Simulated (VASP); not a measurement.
# TaF3 (P1) in VASP: further runs, part 2 of 2

VASP 6.6.1.

## (3) Single point, PBE

INCAR reads:

```
SYSTEM = TaF3
PREC = Accurate
ENCUT = 600
EDIFF = 1E-6
ISMEAR = -1
SIGMA = 0.1
LREAL = .FALSE.
LASPH = .TRUE.
NELM = 120
ALGO = Normal
ISIF = 2
LWAVE = .FALSE.
LCHARG = .TRUE.
GGA = PE
LELF = .TRUE.
LVHAR = .TRUE.
NBANDS = 24
GGA_COMPAT = .FALSE.
```

KPOINTS reads:

```
regular mesh
0
G
  3 3 3
  0 0 0
```

POSCAR reads:

```
TaF3
1.0
    3.9012000000      0.0000000000      0.0000000000
    0.0000000000      3.9012000000      0.0000000000
    0.0000000000      0.0000000000      3.9012000000
Ta F
1 3
Direct
   -0.0030837090     -0.0002534274      0.0017187619
    0.5138970896      0.0026981177      0.0033838545
   -0.0146592107      0.4912954612     -0.0207054574
    0.0301307526      0.0084207280      0.5009516059
```

Potentials or basis: VASP PAW PBE potentials, release 64 (Ta_pv, F).

On the command line:

```console
$ cat potpaw_PBE.64/Ta_pv/POTCAR potpaw_PBE.64/F/POTCAR > POTCAR
$ mpirun -np 1 vasp_std > vasp.out
```

OUTCAR:

```text
SYSTEM = TaF3
   PREC = Accurate
   ENCUT = 600
   EDIFF = 1E-6
   ISMEAR = -1
   LREAL = .FALSE.
   LASPH = .TRUE.
   NELM = 120
   ISIF = 2
   GGA = PE

 ion  position               nearest neighbor table
   1  0.997  1.000  0.002-   2 1.88   3 1.92   4 1.95   4 1.96   3 1.99   2 2.02
   2  0.514  0.003  0.003-   1 1.88   1 2.02
   3  0.985  0.491  0.979-   1 1.92   1 1.99
   4  0.030  0.008  0.501-   1 1.95   1 1.96

  LATTYP: Found a simple cubic cell.
 ALAT       =     3.9012000000

  Lattice vectors:

 A1 = (   3.9012000000,   0.0000000000,   0.0000000000)
 A2 = (   0.0000000000,   3.9012000000,   0.0000000000)
 A3 = (   0.0000000000,   0.0000000000,   3.9012000000)

Analysis of symmetry for initial positions (statically):
=====================================================================
 Subroutine PRICEL returns:
 Original cell was already a primitive cell.

 Routine SETGRP: Setting up the symmetry group for a
 simple cubic supercell.

 Subroutine GETGRP returns: Found  1 space group operations
 (whereof  1 operations were pure point group operations)
 out of a pool of 48 trial point group operations.

The static configuration has the point symmetry C_1 .

Analysis of symmetry for dynamics (positions and initial velocities):
=====================================================================
 Subroutine PRICEL returns:
 Original cell was already a primitive cell.

 Routine SETGRP: Setting up the symmetry group for a
 simple cubic supercell.

 Subroutine GETGRP returns: Found  1 space group operations
 (whereof  1 operations were pure point group operations)
 out of a pool of 48 trial point group operations.

The dynamic configuration has the point symmetry C_1 .

 Subroutine INISYM returns: Found  1 space group operations
 (whereof  1 operations are pure point group operations),
 and found     1 'primitive' translations

----------------------------------------------------------------------------------------

                                     Primitive cell

  volume of cell :      59.3738

  direct lattice vectors                    reciprocal lattice vectors
     3.901200000  0.000000000  0.000000000     0.256331385  0.000000000  0.000000000
     0.000000000  3.901200000  0.000000000     0.000000000  0.256331385  0.000000000
     0.000000000  0.000000000  3.901200000     0.000000000  0.000000000  0.256331385

  length of vectors
     3.901200000  3.901200000  3.901200000     0.256331385  0.256331385  0.256331385

  position of ions in fractional coordinates (direct lattice)
     0.996916291  0.999746573  0.001718762
     0.513897090  0.002698118  0.003383855
     0.985340789  0.491295461  0.979294543
     0.030130753  0.008420728  0.500951606

  ion indices of the primitive-cell ions
   primitive index   ion index
                 1           1
                 2           2
                 3           3
                 4           4

----------------------------------------------------------------------------------------

 KPOINTS: regular mesh

Automatic generation of k-mesh.
 Grid dimensions read from file:
 generate k-points for:    3    3    3

 Generating k-lattice:

  Cartesian coordinates                     Fractional coordinates (reciprocal lattice)
     0.085443795  0.000000000  0.000000000     0.333333333  0.000000000  0.000000000
     0.000000000  0.085443795  0.000000000     0.000000000  0.333333333  0.000000000
     0.000000000  0.000000000  0.085443795     0.000000000  0.000000000  0.333333333

  Length of vectors
     0.085443795  0.085443795  0.085443795

  Shift w.r.t. Gamma in fractional coordinates (k-lattice)
     0.000000000  0.000000000  0.000000000

 Subroutine IBZKPT returns following result:
 ===========================================

 Found     14 irreducible k-points:

 Following reciprocal coordinates:
            Coordinates               Weight
  0.000000  0.000000  0.000000      1.000000
  0.333333  0.000000  0.000000      2.000000
  0.000000  0.333333  0.000000      2.000000
  0.000000  0.000000  0.333333      2.000000
  0.333333  0.333333  0.000000      2.000000
  0.000000  0.333333  0.333333      2.000000
  0.333333  0.000000  0.333333      2.000000
 -0.333333  0.333333  0.000000      2.000000
 -0.333333  0.000000  0.333333      2.000000
  0.000000 -0.333333  0.333333      2.000000
  0.333333  0.333333  0.333333      2.000000
 -0.333333  0.333333  0.333333      2.000000
 -0.333333 -0.333333  0.333333      2.000000
  0.333333 -0.333333  0.333333      2.000000
   k-points           NKPTS =     14   k-points in BZ     NKDIM =     14   number of bands    NBANDS=     24
   number of dos      NEDOS =    301   number of ions     NIONS =      4
   total plane-waves  NPLWV =  32768
   dimension x,y,z NGX =    32 NGY =   32 NGZ =   32
   dimension x,y,z NGXF=    64 NGYF=   64 NGZF=   64
   ions per type =               1   3
   NGX,Y,Z   is equivalent  to a cutoff of  13.64, 13.64, 13.64 a.u.
   NGXF,Y,Z  is equivalent  to a cutoff of  27.27, 27.27, 27.27 a.u.
 SYSTEM =  TaF3
   PREC   = accura    normal or accurate (medium, high low for compatibility)
   ISTART =      0    job   : 0-new  1-cont  2-samecut
   ICHARG =      2    charge: 1-file 2-atom 10-const
   ISPIN  =      1    spin polarized calculation?
   LNONCOLLINEAR =      F non collinear calculations
   LSORBIT =      F    spin-orbit coupling
   LASPH  =      T    aspherical Exc in radial PAW
   ENCUT  =  600.0 eV  44.10 Ry    6.64 a.u.   7.79  7.79  7.79*2*pi/ulx,y,z
   NELM   =    120;   NELMIN=  2; NELMDL= -5     # of ELM steps
   EDIFF  = 0.1E-05   stopping-criterion for ELM
   LREAL  =      F    real-space projection
   EDIFFG = 0.1E-04   stopping-criterion for IOM
   NSW    =      0    number of steps for IOM
   IBRION =     -1    ionic relax: 0-MD 1-quasi-New 2-CG
   NFREE  =      0    steps in history (QN), initial steepest desc. (CG)
   ISIF   =      2    stress and relaxation
   ISYM   =      2    0-nonsym 1-usesym 2-fastsym
   POTIM  = 0.5000    time-step for ionic-motion
   TEBEG  =    0.0;   TEEND  =   0.0 temperature during run
   PSTRESS=    0.0 pullay stress
   NELECT =      32.0000    total number of electrons
   NUPDOWN=      -1.0000    fix difference up-down
   EMIN   =  10.00;   EMAX   =-10.00  energy-range for DOS
   EFERMI =   0.00;   METHOD = LEGACY
   ISMEAR =    -1;   SIGMA  =   0.10  broadening in eV -4-tet -1-fermi 0-gaus
   EFERMI_NEDOS =   21; number of points for ismear=-14 and -15
   IALGO  =     38    algorithm
   IMIX   =      4    mixing-type and parameters
     AMIX     =   0.40;   BMIX     =  1.00
     AMIX_MAG =   1.60;   BMIX_MAG =  1.00
  volume/ion in A,a.u.               =      14.84       100.17
  Fermi-wavevector in a.u.,A,eV,Ry     =   1.332273  2.517631 24.149685  1.774952
  Thomas-Fermi vector in A             =   2.461221
   LORBIT       =      0    0 simple, 1 ext, 2 COOP (PROOUT), +10 PAW based schemes
   GGA     = PE    functional components
   LHFCALC =     F    Hartree Fock is set to
   AEXX    =    0.0000 exact exchange contribution
   IVDW    =     0    specifies the selected vdW correction
   LEPSILON=     F    determine dielectric tensor
   LRPA    =     F    only Hartree local field effects (RPA)
 non-spin polarized calculation
  energy-cutoff  :      600.00
  volume of cell :       59.37
 maximum number of plane-waves:      2003
   NGX = 15   NGY = 15   NGZ = 15

 number of electron      31.9999995 magnetization

 Free energy of the ion-electron system (eV)
  ---------------------------------------------------
  ext. energy  EPLUGINS =         0.00000000
  ---------------------------------------------------
  free energy    TOTEN  =       -25.83843697 eV

  energy without entropy =      -25.66928184  energy(sigma->0) =      -25.75385941

 E-fermi :   4.9212     XC(G=0):  -9.0659

 val. band max:        4.9122312201   @ k =  -0.3333   0.3333   0.0000
 cond. band min:       4.9225257808   @ k =   0.3333   0.3333   0.0000
 fundamental gap:      0.0102945608
 Fermi energy:         4.9211874635

 k-point     1 :       0.0000    0.0000    0.0000
  band No.  band energies     occupation
      1     -32.2556      2.00000
      2     -32.1921      2.00000
      3     -32.1695      2.00000
      4     -24.1218      2.00000
      5     -23.7950      2.00000
      6     -23.7206      2.00000
[... 367 lines left out ...]
     23      12.0890      0.00000
     24      12.1965      0.00000

------------------------ aborting loop because EDIFF is reached ----------------------------------------

  FORCE on cell =-STRESS in cart. coord.  units (eV):
  Direction    XX          YY          ZZ          XY          YZ          ZX
  --------------------------------------------------------------------------------------
  -------------------------------------------------------------------------------------
  Total       10.0965186     10.3682419     10.0022140     -0.0541454     -0.0439735     -0.0127019
  in kB      272.4504841    279.7828277    269.9057122     -1.4610917     -1.1866060     -0.3427549
  external PRESSURE =     274.0463413 kB  Pullay stress =       0.0000000 kB

 VOLUME and BASIS-vectors are now :
 -----------------------------------------------------------------------------
  energy-cutoff  :      600.00
  volume of cell :       59.37
      direct lattice vectors                 reciprocal lattice vectors
     3.901200000  0.000000000  0.000000000     0.256331385  0.000000000  0.000000000
     0.000000000  3.901200000  0.000000000     0.000000000  0.256331385  0.000000000
     0.000000000  0.000000000  3.901200000     0.000000000  0.000000000  0.256331385

 POSITION                                       TOTAL-FORCE (eV/Angst)
 -----------------------------------------------------------------------------------
      3.88917      3.90021      0.00671         2.546314     -1.091183     -0.275709
      2.00482      0.01053      0.01320        -2.454460     -0.045091     -0.008624
      3.84401      1.91664      3.82042         0.042219      1.212404      0.171192
      0.11755      0.03285      1.95431        -0.134073     -0.076130      0.113141
 -----------------------------------------------------------------------------------
    total drift:                               -0.000591      0.001075      0.000243

  FREE ENERGIE OF THE ION-ELECTRON SYSTEM (eV)
  ---------------------------------------------------
  free  energy   TOTEN  =       -25.8384369743 eV

  energy  without entropy=      -25.6692818365  energy(sigma->0) =      -25.75385941
```

OSZICAR:

```text
N       E                     dE             d eps       ncg     rms          rms(c)
DAV:   1     0.298760288832E+03    0.29876E+03   -0.19606E+04   672   0.147E+03
DAV:   2    -0.128746198858E+02   -0.31163E+03   -0.30008E+03   864   0.401E+02
DAV:   3    -0.278900502507E+02   -0.15015E+02   -0.14927E+02   840   0.857E+01
DAV:   4    -0.280196736177E+02   -0.12962E+00   -0.12957E+00   744   0.898E+00
DAV:   5    -0.280210709968E+02   -0.13974E-02   -0.13973E-02   856   0.904E-01    0.307E+01
DAV:   6    -0.258408045066E+02    0.21803E+01   -0.77403E+00   704   0.252E+01    0.157E+01
DAV:   7    -0.258377236315E+02    0.30809E-02   -0.19103E-01   728   0.376E+00    0.873E+00
DAV:   8    -0.258380506396E+02   -0.32701E-03   -0.20760E-02   800   0.152E+00    0.135E+00
DAV:   9    -0.258374691026E+02    0.58154E-03   -0.21999E-03   792   0.390E-01    0.820E-02
DAV:  10    -0.258383117872E+02   -0.84268E-03   -0.79160E-04   680   0.183E-01    0.257E-02
DAV:  11    -0.258384112385E+02   -0.99451E-04   -0.74847E-05   720   0.486E-02    0.208E-02
DAV:  12    -0.258384331827E+02   -0.21944E-04   -0.21005E-05   688   0.238E-02    0.375E-03
DAV:  13    -0.258384359998E+02   -0.28171E-05   -0.18503E-06   680   0.666E-03    0.239E-03
DAV:  14    -0.258384369743E+02   -0.97446E-06   -0.96947E-07   584   0.467E-03
   1 F= -.25838437E+02 E0= -.25753859E+02  d E =-.169155E+00
```

Wall time 25 s (1 thread of AMD EPYC 7R13 (Zen 3), shared host); peak memory 0.15 GiB.

What came out:

```yaml
Free_energy: -25.8384 eV
Pressure: 27.4 GPa
Largest_force: 2.784 eV/Å
Band_gap_on_the_k_mesh: zero (bands 16 and 17 overlap by 2.07 eV)
```

Forces in eV/Å, atoms in the order of the input:
```
Ta   2.546 -1.091 -0.276
F   -2.454 -0.045 -0.009
F    0.042  1.212  0.171
F   -0.134 -0.076  0.113
```

Caveat: the k points lie up to 0.54 Å⁻¹ apart, too coarse for converged energies and pressures of a metal; spin-orbit coupling is left out, which moves the levels of the heavy elements; forces of over 1 eV/Å act on the atoms, so gaps and moduli don't describe the material at rest.

## (4) Single point, PBE

INCAR reads:

```
PREC = Accurate
ENCUT = 600
EDIFF = 1E-6
ISMEAR = -1
SIGMA = 0.1
LREAL = F
LASPH = T
NELM = 120
ALGO = Normal
ISIF = 2
LWAVE = F
LCHARG = T
GGA = PE
LELF = T
LVHAR = T
NBANDS = 24
GGA_COMPAT = F
```

KPOINTS reads:

```
Automatic mesh
0
Gamma
  3 3 3
```

POSCAR reads:

```
TaF3
1.0
    3.9012000000      0.0000000000      0.0000000000
    0.0000000000      3.9012000000      0.0000000000
    0.0000000000      0.0000000000      3.9012000000
Ta F
1 3
Direct
   -0.0030642298     -0.0003753160      0.0018171889
    0.5127102990      0.0028642898      0.0036223864
   -0.0156749086      0.4917400438     -0.0220551742
    0.0321474984      0.0089709638      0.5011253354
```

On the command line:

```console
$ cat potpaw_PBE.64/Ta_pv/POTCAR potpaw_PBE.64/F/POTCAR > POTCAR
$ mpirun -np 1 vasp_std > vasp.out
```

Wall time 24 s (1 thread of AMD EPYC 7R13 (Zen 3), shared host); peak memory 0.15 GiB.

The run converged. Its results:

```yaml
Free_energy: -25.8498 eV
Pressure: 27.2 GPa
Largest_force: 2.572 eV/Å
Band_gap_on_the_k_mesh: zero (bands 16 and 17 overlap by 2.05 eV)
```

Forces on the atoms (eV/Å):
```
Ta   2.355 -0.999 -0.267
F   -2.278 -0.050 -0.012
F    0.044  1.131  0.176
F   -0.122 -0.082  0.102
```

Stress tensor (GPa, compression positive):
```
26.78 -0.15 -0.04
-0.15 27.91 -0.10
-0.04 -0.10 26.92
```

Levels at points of the mesh, in eV from the Fermi level:
| k point | band 14 | band 15 | band 16 | band 17 | band 18 | band 19 |
| --- | --- | --- | --- | --- | --- | --- |
| (0.00, 0.00, 0.00) | -9.13 | -9.10 | -1.21 | -1.16 | -1.08 | -0.47 |

Caveat: the k points lie up to 0.54 Å⁻¹ apart, too coarse for converged energies and pressures of a metal; spin-orbit coupling is left out, which moves the levels of the heavy elements; forces of over 1 eV/Å act on the atoms, so gaps and moduli don't describe the material at rest.

## (5) Summary

```csv
cell,gap on the mesh (eV),pressure (GPa),largest force (eV/Å)
"as given, atomic positions A",none,27.6,2.94
"as given, atomic positions B",none,27.4,2.78
"as given, atomic positions C",none,27.2,2.57
```

Alike in all rows: task single point; level PBE; potentials or basis VASP PAW PBE potentials, release 64 (Ta_pv, F); no spin polarisation; k mesh 3 × 3 × 3; cutoff (eV) 600; smearing fermi-dirac 0.1 eV.

Caveats: all runs use coarse meshes; spin-orbit coupling is left out, which moves the levels of the heavy elements; forces of over 1 eV/Å act on the atoms, so gaps and moduli don't describe the material at rest.

Absolute energies hang on the potentials; compare differences alone.

The gap in the log of VASP goes by the Fermi energy; the results here count the filled bands.